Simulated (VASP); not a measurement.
# Nb in VASP: single point with revPBE

Aim: the single point of Nb with revPBE.

Program: VASP 6.6.1. These are calculated values, not measurements. Logs are shortened: lines on timing, memory, paths and dates and some standing lists are left out, and cuts for length are marked.

**1. The cell of the first run**

The cell holds a single atom in a box, 1 atom: a = 14.000 Å, b = 14.400 Å, c = 14.800 Å, α = 90.00°, β = 90.00°, γ = 90.00°.

**2. Single point, revPBE, collinear spin**

Input file INCAR:

```
ALGO = Normal ; EDIFF = 1E-6
ENCUT = 400 ; GGA = RE
GGA_COMPAT = False ; ISIF = 2
ISMEAR = -1 ; ISPIN = 2
ISYM = 0 ; LASPH = True
LCHARG = True ; LELF = True
LMAXMIX = 4 ; LORBIT = 11
LREAL = False ; LVHAR = True
LWAVE = False ; MAGMOM = 5
NBANDS = 16 ; NELM = 200
PREC = Accurate ; SIGMA = 0.01
```

Input file KPOINTS:

```
k-points
0
Gamma
  1 1 1
```

Input file POSCAR:

```
Nb
1.0
   14.0000000000      0.0000000000      0.0000000000
    0.0000000000     14.4000000000      0.0000000000
    0.0000000000      0.0000000000     14.8000000000
Nb
1
Direct
    0.5000000000      0.5000000000      0.5000000000
```

Potentials or basis: VASP PAW PBE potentials, release 64 (Nb_sv).

Launch:

```sh
cat potpaw_PBE.64/Nb_sv/POTCAR > POTCAR
mpirun -np 1 vasp_gam > vasp.out
```

OUTCAR:

```text
EDIFF = 1E-6
   ENCUT = 400
   GGA = RE
   ISIF = 2
   ISMEAR = -1
   ISPIN = 2
   ISYM = 0
   LASPH = True
   LORBIT = 11
   LREAL = False
   NELM = 200
   PREC = Accurate

 ion  position               nearest neighbor table
   1  0.500  0.500  0.500-

IMPORTANT INFORMATION: All symmetrisations will be switched off!
NOSYMM: (Re-)initialisation of all symmetry stuff for point group C_1.

----------------------------------------------------------------------------------------

                                     Primitive cell

  volume of cell :    2983.6800

  direct lattice vectors                    reciprocal lattice vectors
    14.000000000  0.000000000  0.000000000     0.071428571  0.000000000  0.000000000
     0.000000000 14.400000000  0.000000000     0.000000000  0.069444444  0.000000000
     0.000000000  0.000000000 14.800000000     0.000000000  0.000000000  0.067567568

  length of vectors
    14.000000000 14.400000000 14.800000000     0.071428571  0.069444444  0.067567568

  position of ions in fractional coordinates (direct lattice)
     0.500000000  0.500000000  0.500000000

  ion indices of the primitive-cell ions
   primitive index   ion index
                 1           1

----------------------------------------------------------------------------------------

 KPOINTS: k-points

Automatic generation of k-mesh.
 Grid dimensions read from file:
 generate k-points for:    1    1    1

 Generating k-lattice:

  Cartesian coordinates                     Fractional coordinates (reciprocal lattice)
     0.071428571  0.000000000  0.000000000     1.000000000  0.000000000  0.000000000
     0.000000000  0.069444444  0.000000000     0.000000000  1.000000000  0.000000000
     0.000000000  0.000000000  0.067567568     0.000000000  0.000000000  1.000000000

  Length of vectors
     0.071428571  0.069444444  0.067567568

  Shift w.r.t. Gamma in fractional coordinates (k-lattice)
     0.000000000  0.000000000  0.000000000

 Subroutine IBZKPT returns following result:
 ===========================================

 Found      1 irreducible k-points:

 Following reciprocal coordinates:
            Coordinates               Weight
  0.000000  0.000000  0.000000      1.000000
   k-points           NKPTS =      1   k-points in BZ     NKDIM =      1   number of bands    NBANDS=     16
   number of dos      NEDOS =    301   number of ions     NIONS =      1
   total plane-waves  NPLWV = 903168
   dimension x,y,z NGX =    96 NGY =   96 NGZ =   98
   dimension x,y,z NGXF=   192 NGYF=  192 NGZF=  196
   ions per type =               1
   NGX,Y,Z   is equivalent  to a cutoff of  11.40, 11.08, 11.01 a.u.
   NGXF,Y,Z  is equivalent  to a cutoff of  22.80, 22.17, 22.02 a.u.
 SYSTEM =  unknown system
   PREC   = accura    normal or accurate (medium, high low for compatibility)
   ISTART =      0    job   : 0-new  1-cont  2-samecut
   ICHARG =      2    charge: 1-file 2-atom 10-const
   ISPIN  =      2    spin polarized calculation?
   LNONCOLLINEAR =      F non collinear calculations
   LSORBIT =      F    spin-orbit coupling
   LASPH  =      T    aspherical Exc in radial PAW
   ENCUT  =  400.0 eV  29.40 Ry    5.42 a.u.  22.83 23.48 24.14*2*pi/ulx,y,z
   NELM   =    200;   NELMIN=  2; NELMDL= -5     # of ELM steps
   EDIFF  = 0.1E-05   stopping-criterion for ELM
   LREAL  =      F    real-space projection
   EDIFFG = 0.1E-04   stopping-criterion for IOM
   NSW    =      0    number of steps for IOM
   IBRION =     -1    ionic relax: 0-MD 1-quasi-New 2-CG
   NFREE  =      0    steps in history (QN), initial steepest desc. (CG)
   ISIF   =      2    stress and relaxation
   ISYM   =      0    0-nonsym 1-usesym 2-fastsym
   POTIM  = 0.5000    time-step for ionic-motion
   TEBEG  =    0.0;   TEEND  =   0.0 temperature during run
   PSTRESS=    0.0 pullay stress
   NELECT =      13.0000    total number of electrons
   NUPDOWN=      -1.0000    fix difference up-down
   EMIN   =  10.00;   EMAX   =-10.00  energy-range for DOS
   EFERMI =   0.00;   METHOD = LEGACY
   ISMEAR =    -1;   SIGMA  =   0.01  broadening in eV -4-tet -1-fermi 0-gaus
   EFERMI_NEDOS =   21; number of points for ismear=-14 and -15
   IALGO  =     38    algorithm
   IMIX   =      4    mixing-type and parameters
     AMIX     =   0.40;   BMIX     =  1.00
     AMIX_MAG =   1.60;   BMIX_MAG =  1.00
  volume/ion in A,a.u.               =    2983.68     20134.87
  Fermi-wavevector in a.u.,A,eV,Ry     =   0.267386  0.505286  0.972752  0.071495
  Thomas-Fermi vector in A             =   1.102613
   LORBIT       =     11    0 simple, 1 ext, 2 COOP (PROOUT), +10 PAW based schemes
   GGA     = RE    functional components
   LHFCALC =     F    Hartree Fock is set to
   AEXX    =    0.0000 exact exchange contribution
   IVDW    =     0    specifies the selected vdW correction
   LEPSILON=     F    determine dielectric tensor
   LRPA    =     F    only Hartree local field effects (RPA)
 spin polarized calculation
  energy-cutoff  :      400.00
  volume of cell :     2983.68
 maximum number of plane-waves:     27122
 NGX is ok and might be reduce to    90

 number of electron      13.0000002 magnetization       4.9999999

 Free energy of the ion-electron system (eV)
  ---------------------------------------------------
  ext. energy  EPLUGINS =         0.00000000
  ---------------------------------------------------
  free energy    TOTEN  =        -3.33466312 eV

  energy without entropy =       -3.33428429  energy(sigma->0) =       -3.33447370

 E-fermi :  -3.3130     XC(G=0):  -0.3932

 val. band max:       -3.3794371807   @ k =   0.0000   0.0000   0.0000
 cond. band min:      -3.2534949692   @ k =   0.0000   0.0000   0.0000
 fundamental gap:      0.1259422116
 Fermi energy:        -3.3130114168

 spin component 1

 k-point     1 :       0.0000    0.0000    0.0000
  band No.  band energies     occupation
      1     -58.5023      1.00000
      2     -35.0110      1.00000
      3     -34.6556      1.00000
      4     -34.6552      1.00000
      5      -4.2841      1.00000
      6      -3.8170      1.00000
[... 8 lines left out ...]
     15       0.3897      0.00000
     16       0.4486      0.00000
 Fermi energy:        -3.3130114168

 spin component 2

 k-point     1 :       0.0000    0.0000    0.0000
  band No.  band energies     occupation
      1     -56.6201      1.00000
      2     -33.2102      1.00000
      3     -32.2837      1.00000
      4     -32.2829      1.00000
      5      -1.9119      0.00000
      6      -1.4215      0.00000
[... 8 lines left out ...]
     15       0.6820      0.00000
     16       0.7711      0.00000

------------------------ aborting loop because EDIFF is reached ----------------------------------------

  FORCE on cell =-STRESS in cart. coord.  units (eV):
  Direction    XX          YY          ZZ          XY          YZ          ZX
  --------------------------------------------------------------------------------------
  -------------------------------------------------------------------------------------
  Total       -0.0770875     -0.0813057     -0.0743396      0.0015407     -0.0007546     -0.0009132
  in kB       -0.0413945     -0.0436595     -0.0399189      0.0008273     -0.0004052     -0.0004904
  external PRESSURE =      -0.0416576 kB  Pullay stress =       0.0000000 kB

 VOLUME and BASIS-vectors are now :
 -----------------------------------------------------------------------------
  energy-cutoff  :      400.00
  volume of cell :     2983.68
      direct lattice vectors                 reciprocal lattice vectors
    14.000000000  0.000000000  0.000000000     0.071428571  0.000000000  0.000000000
     0.000000000 14.400000000  0.000000000     0.000000000  0.069444444  0.000000000
     0.000000000  0.000000000 14.800000000     0.000000000  0.000000000  0.067567568

 POSITION                                       TOTAL-FORCE (eV/Angst)
 -----------------------------------------------------------------------------------
      7.00000      7.20000      7.40000        -0.000003      0.000003      0.000002
 -----------------------------------------------------------------------------------
    total drift:                               -0.000003      0.000003      0.000002

  FREE ENERGIE OF THE ION-ELECTRON SYSTEM (eV)
  ---------------------------------------------------
  free  energy   TOTEN  =        -3.3346631210 eV

  energy  without entropy=       -3.3342842875  energy(sigma->0) =       -3.33447370

 total charge

# of ion       s       p       d       tot
------------------------------------------
    1        2.158   5.852   2.777  10.787

 magnetization (x)

# of ion       s       p       d       tot
------------------------------------------
    1        0.171   0.003   2.777   2.952
```

Wall time 6.7 min (1 thread of AMD EPYC 7R13 (Zen 3), shared host); peak memory 2 GiB.

Results:

* Free energy: -3.3347 eV
* Pressure: 0.0 GPa
* Band gap on the k mesh: 0.13 eV
* Net moment: 5.00 μB per cell
* Site moments: Nb +2.95 μB
* Valence electrons inside the program's atomic spheres: Nb 10.79

Levels at points of the mesh, in eV from the valence-band top:
Spin up:
```csv
k point,band 5,band 6,band 7,band 8,band 9,band 10,band 11,band 12,band 13,band 14
"(0.00, 0.00, 0.00)",-0.90,-0.44,-0.44,0.00,0.00,0.13,2.14,2.20,2.21,3.14
```
Spin down:
```
           k point  band 1  band 2  band 3  band 4  band 5  band 6  band 7  band 8  band 9
(0.00, 0.00, 0.00)  -53.24  -29.83  -28.90  -28.90    1.47    1.96    2.53    2.54    2.83
```

Caveat: the PAW data sets were made with another functional, which shifts forces and pressure a little.
